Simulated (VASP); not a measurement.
# Si16F (a cell with a defect) in VASP: molecular dynamics with PBE+D3(BJ)

Aim: the molecular dynamics of Si16F (a cell with a defect) with PBE+D3(BJ).

Program: VASP 6.6.1. These are calculated values, not measurements. Logs are shortened: lines on timing, memory, paths and dates and some standing lists are left out, and cuts for length are marked.

## (1) The cell of the first run

The cell holds a defect, 17 atoms: a = 7.679 Å, b = 7.679 Å, c = 7.679 Å, α = 60.00°, β = 60.00°, γ = 60.00°.

## (2) Molecular dynamics, PBE+D3(BJ), collinear spin, zero start

File INCAR:

```
SYSTEM = Si16F
  PREC = Accurate
  ENCUT = 520
  EDIFF = 1E-5
  ISMEAR = -1
  SIGMA = 0.05
  LREAL = Auto
  LASPH = .TRUE.
  NELM = 150
  ALGO = Normal
  ISIF = 2
  LWAVE = .FALSE.
  LCHARG = .TRUE.
  ISPIN = 2
  MAGMOM = 0 0 0 0 0 0 0 0 0 0 0 0 0 0 0 0 0
  LORBIT = 11
  GGA = PE
  IVDW = 12
  NBANDS = 54
  IBRION = 0
  NSW = 40
  POTIM = 3.0
  TEBEG = 1500.0
  TEEND = 1500.0
  ISYM = 0
  NELMIN = 4
  RANDOM_SEED = 551267 0 0
  MDALGO = 2
  SMASS = 0
```

File KPOINTS:

```
Automatic mesh
0
G
  2 2 2
  0 0 0
```

File POSCAR:

```
Si16F
1.0
    0.0000000000      5.4300000000      5.4300000000
    5.4300000000      0.0000000000      5.4300000000
    5.4300000000      5.4300000000      0.0000000000
Si F
16 1
Direct
   -0.0005082200      0.0023026700     -0.0007786700
    0.1236407100      0.1312922600      0.1233620600
    0.0107952000      0.0027145000      0.4933777500
    0.1236420100      0.1313070100      0.6219415400
   -0.0007905500      0.5038537400     -0.0015007100
    0.1252744900      0.6261370700      0.1244619700
   -0.0008375400      0.5038672900      0.4987625000
    0.1350633500      0.6222874100      0.6214685100
    0.4937274900      0.0021050400      0.0110927300
    0.6222706400      0.1312733200      0.1233556700
    0.4937297700      0.0020018100      0.4933428400
    0.6376129900      0.0867738300      0.6378926300
    0.4994323500      0.5037233900     -0.0014413900
    0.6221405200      0.6217215100      0.1349719000
    0.5079045400      0.4768266400      0.5076406700
    0.6220529600      0.6215876600      0.6213976100
    0.7389495800      0.7860612700      0.7376820700
```

Potentials or basis: VASP PAW PBE potentials, release 64 (Si, F).

Started as:

```sh
> cat potpaw_PBE.64/Si/POTCAR potpaw_PBE.64/F/POTCAR > POTCAR
> mpirun -np 1 vasp_std > vasp.out
```

OUTCAR:

```text
SYSTEM = Si16F
   PREC = Accurate
   ENCUT = 520
   EDIFF = 1E-5
   ISMEAR = -1
   LREAL = Auto
   LASPH = .TRUE.
   NELM = 150
   ISIF = 2
   ISPIN = 2
   LORBIT = 11
   GGA = PE
   IVDW = 12
   IBRION = 0
   NSW = 40
   POTIM = 3.0
   TEBEG = 1500.0
   ISYM = 0
   NELMIN = 4
 IVDW          = 12

 ion  position               nearest neighbor table
   1  0.999  0.002  0.999-   6 2.36  10 2.37   2 2.37   4 2.37
   2  0.124  0.131  0.123-   3 2.32   9 2.32   5 2.34   1 2.37
   3  0.011  0.003  0.493-   4 2.32   2 2.32  12 2.36   8 2.39
   4  0.124  0.131  0.622-   3 2.32  11 2.32   7 2.34   1 2.37
   5  0.999  0.504  0.998-   2 2.34   6 2.35   8 2.37  14 2.37
   6  0.125  0.626  0.124-  13 2.35   7 2.35   5 2.35   1 2.36
   7  0.999  0.504  0.499-   4 2.34   6 2.35   8 2.37  16 2.37
   8  0.135  0.622  0.621-  15 2.34   7 2.37   5 2.37   3 2.39  17 2.49
   9  0.494  0.002  0.011-  10 2.32   2 2.32  12 2.35  14 2.39
  10  0.622  0.131  0.123-   9 2.32  11 2.32  13 2.34   1 2.37
  11  0.494  0.002  0.493-  10 2.32   4 2.32  12 2.35  16 2.39
  12  0.638  0.087  0.638-  17 1.89  11 2.35   9 2.35   3 2.36  15 2.45
  13  0.499  0.504  0.999-  10 2.34   6 2.35  14 2.37  16 2.37
  14  0.622  0.622  0.135-  15 2.34   5 2.37  13 2.37   9 2.39  17 2.50
  15  0.508  0.477  0.508-  16 2.34  14 2.34   8 2.34  12 2.45
  16  0.622  0.622  0.621-  15 2.34   7 2.37  13 2.37  11 2.39  17 2.50
  17  0.739  0.786  0.738-  12 1.89   8 2.49  14 2.50  16 2.50

IMPORTANT INFORMATION: All symmetrisations will be switched off!
NOSYMM: (Re-)initialisation of all symmetry stuff for point group C_1.

----------------------------------------------------------------------------------------

                                     Primitive cell

  volume of cell :     320.2060

  direct lattice vectors                    reciprocal lattice vectors
     0.000000000  5.430000000  5.430000000    -0.092081031  0.092081031  0.092081031
     5.430000000  0.000000000  5.430000000     0.092081031 -0.092081031  0.092081031
     5.430000000  5.430000000  0.000000000     0.092081031  0.092081031 -0.092081031

  length of vectors
     7.679179644  7.679179644  7.679179644     0.159489025  0.159489025  0.159489025

  position of ions in fractional coordinates (direct lattice)
     0.999491780  0.002302670  0.999221330
     0.123640710  0.131292260  0.123362060
     0.010795200  0.002714500  0.493377750
     0.123642010  0.131307010  0.621941540
     0.999209450  0.503853740  0.998499290
     0.125274490  0.626137070  0.124461970
[... 9 lines left out ...]
     0.622052960  0.621587660  0.621397610
     0.738949580  0.786061270  0.737682070

  ion indices of the primitive-cell ions
   primitive index   ion index
                 1           1
[... 108 lines left out ...]
   NGX = 29   NGY = 29   NGZ = 29

--------------------------------------- Ionic step        1  -------------------------------------------

 number of electron      71.0000004 magnetization      -0.0000000

 number of electron      71.0000004 magnetization       0.0000013

 Free energy of the ion-electron system (eV)
  ---------------------------------------------------
  ext. energy  EPLUGINS =         0.00000000
  ---------------------------------------------------
  free energy    TOTEN  =       -88.32636900 eV

  energy without entropy =      -88.29851407  energy(sigma->0) =      -88.31244153

------------------------ aborting loop because EDIFF is reached ----------------------------------------

 Edisp (eV)   -5.17804

 E8    (eV) :    -2.1305
[... 180 lines left out ...]
  ENERGY OF THE ELECTRON-ION-THERMOSTAT SYSTEM (eV)
  ---------------------------------------------------
% ion-electron   TOTEN  =       -92.922141  see above
  kinetic energy EKIN   =         2.534766
  kin. lattice  EKIN_LAT=         0.000000  (temperature 1225.61 K)
  nose potential ES     =        -0.003717
  nose kinetic   EPS    =         0.000363
  ---------------------------------------------------
  total energy   ETOTAL =       -90.390728 eV

[... ionic steps 4 to 37 ...]

--------------------------------------- Ionic step       38  -------------------------------------------

 number of electron      70.9999997 magnetization      -0.0000057

 number of electron      70.9999997 magnetization       0.0000004
[... 131 lines left out ...]
 number of electron      71.0000003 magnetization      -0.0000356

 number of electron      71.0000003 magnetization       0.0000109

 Free energy of the ion-electron system (eV)
  ---------------------------------------------------
  ext. energy  EPLUGINS =         0.00000000
  ---------------------------------------------------
  free energy    TOTEN  =       -81.43819695 eV

  energy without entropy =      -81.37402928  energy(sigma->0) =      -81.40611311

 E-fermi :   6.0494     XC(G=0):  -9.6741

 val. band max:        6.0052753564   @ k =   0.5000   0.0000   0.5000
 cond. band min:       6.0590791294   @ k =   0.5000   0.5000   0.5000
 fundamental gap:      0.0538037730
 Fermi energy:         6.0493739059

 spin component 1

 k-point     1 :       0.0000    0.0000    0.0000
  band No.  band energies     occupation
      1     -18.7490      1.00000
      2      -5.9312      1.00000
      3      -4.3658      1.00000
      4      -3.9653      1.00000
      5      -3.6312      1.00000
      6      -3.5056      1.00000
[... 389 lines left out ...]
     46       9.4716      0.00000
     47       9.8591      0.00000
 Fermi energy:         6.0493739059

 spin component 2

 k-point     1 :       0.0000    0.0000    0.0000
  band No.  band energies     occupation
      1     -18.7490      1.00000
      2      -5.9312      1.00000
      3      -4.3658      1.00000
      4      -3.9653      1.00000
      5      -3.6312      1.00000
      6      -3.5056      1.00000
[... 389 lines left out ...]
     46       9.4716      0.00000
     47       9.8591      0.00000
 [bands above 47 left out]

------------------------ aborting loop because EDIFF is reached ----------------------------------------

 Edisp (eV)   -5.50234

 E8    (eV) :    -2.2562
[... 46 lines left out ...]
  ENERGY OF THE ELECTRON-ION-THERMOSTAT SYSTEM (eV)
  ---------------------------------------------------
% ion-electron   TOTEN  =       -86.940541  see above
  kinetic energy EKIN   =         3.997213
  kin. lattice  EKIN_LAT=         0.000000  (temperature 1932.73 K)
  nose potential ES     =        -7.805790
  nose kinetic   EPS    =         0.335110
  ---------------------------------------------------
  total energy   ETOTAL =       -90.414009 eV

 total charge

# of ion       s       p       d       tot
------------------------------------------
    1        0.801   0.824   0.000   1.624
    2        0.780   0.847   0.000   1.627
    3        0.786   0.896   0.000   1.682
    4        0.771   0.857   0.000   1.627
    5        0.794   0.894   0.000   1.688
    6        0.808   0.850   0.000   1.658
[... 9 lines left out ...]
   16        0.773   0.859   0.000   1.632
   17        1.764   4.343   0.000   6.106
--------------------------------------------------
tot         14.339  18.030   0.000  32.369

 magnetization (x)

# of ion       s       p       d       tot
------------------------------------------
    1        0.000   0.000   0.000   0.000
    2       -0.000  -0.000   0.000  -0.000
    3       -0.000   0.000   0.000   0.000
    4       -0.000   0.000   0.000  -0.000
    5        0.000   0.000   0.000   0.000
    6       -0.000  -0.000   0.000  -0.000
[... 9 lines left out ...]
   16       -0.000   0.000   0.000   0.000
   17        0.000   0.000   0.000   0.000
--------------------------------------------------
tot          0.000   0.000   0.000   0.000
```

CONTCAR:

```text
Si16F
   1.00000000000000
     0.0000000000000000    5.4299999999999997    5.4299999999999997
     5.4299999999999997    0.0000000000000000    5.4299999999999997
     5.4299999999999997    5.4299999999999997    0.0000000000000000
  Si              F
    16     1
Direct
     1.1851101453258157   -0.0389099296231430    0.9192397286678591
     0.1132983200154902    0.1962087319384607    0.1439046188689329
    -0.0632957098927409    0.0147477934633421    0.5111069467555864
     0.1216918356669778    0.1258341028320658    0.5872996169139975
     0.9476435025551946    0.5582511491490391    1.0698782952799095
     0.2078242731547312    0.6366927827576556    0.0185793397796366
[... 9 lines left out ...]
     0.6112662280427367    0.6051196298922392    0.5906473183113684
     0.7276266792925787    0.7733720997529004    0.7956845982366101

  0.49256189E-02  0.31763027E-02  0.21728558E-01
  0.31348828E-02 -0.38759431E-02 -0.33503419E-02
  0.11812419E-01  0.17817131E-02 -0.13096341E-01
 -0.15989980E-02 -0.82779453E-02  0.34801521E-02
  0.43092819E-02 -0.34822179E-03 -0.71143022E-02
 -0.33116542E-02 -0.89689262E-03 -0.22941217E-02
[... 9 lines left out ...]
  0.88718299E-03 -0.14844212E-01 -0.66021232E-02
 -0.95800870E-02  0.42587249E-02  0.77449993E-02

           1
   3.00000000000000
 -0.12199155E+01  0.39826736E-01  0.36505592E-01 -0.12580817E+01
  0.19062927E+00  0.96757567E+00  0.91547546E+00
  0.11043612E+00  0.19721992E+00  0.14462541E+00
  0.93031560E+00  0.13900933E-01  0.51848001E+00
  0.12080819E+00  0.12864048E+00  0.58360981E+00
  0.94439162E+00  0.55757248E+00  0.72937788E-01
  0.20785760E+00  0.63539199E+00  0.18050493E-01
[... 43 lines left out ...]
  0.00000000E+00  0.00000000E+00  0.00000000E+00
  0.00000000E+00  0.00000000E+00  0.00000000E+00
```

Wall time 89 min (1 thread of Intel Xeon 6975P-C (Granite Rapids), shared host); peak memory 1.1 GiB.

What came out:

```
Valence electrons inside the program's atomic spheres : Si 1.62, 1.63, 1.68, 1.69, 1.66, 1.58, 1.61, 1.65, 1.71, 1.64 (each value once); F 6.11
Dispersion energy per atom                            : -0.324 eV
```

Caveat: the k points lie up to 0.50 Å⁻¹ apart.
